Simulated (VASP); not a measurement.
Al9N, 10 atoms in the cell. The cell holds a slab with vacuum, 10 atoms: a = 2.854 Å, b = 2.854 Å, c = 34.261 Å, α = 90.00°, β = 90.00°, γ = 120.00°. 

```yaml
Program: VASP 6.6.1
Task: single point
Functional: PBE
Potentials_or_basis: VASP PAW PBE potentials, release 64 (Al, N)
Cutoff: 520 eV
k_mesh: 9 × 9 × 1
Occupations: gaussian, width 0.1 eV
Spin: no spin polarisation
Dipole_correction: yes
Further_INCAR_settings: ALGO = Normal; EDIFF = 1e-06; NBANDS = 27
```

Potentials or basis: VASP PAW PBE potentials, release 64 (Al, N).

Command:

```console
$ cat potpaw_PBE.64/Al/POTCAR potpaw_PBE.64/N/POTCAR > POTCAR
$ mpirun -np 1 vasp_std > vasp.out
```

Hardware: 1 thread of Intel(R) Xeon(R) Platinum 8375C CPU @ 2.90GHz (Ice Lake), on a shared host.

Task: Estimate the wall time of this run.

Result: It took 26 min on 1 thread of Intel(R) Xeon(R) Platinum 8375C CPU @ 2.90GHz (Ice Lake) (shared host), peak memory 0.49 GiB. Counts: scf iterations 40, k points 41.
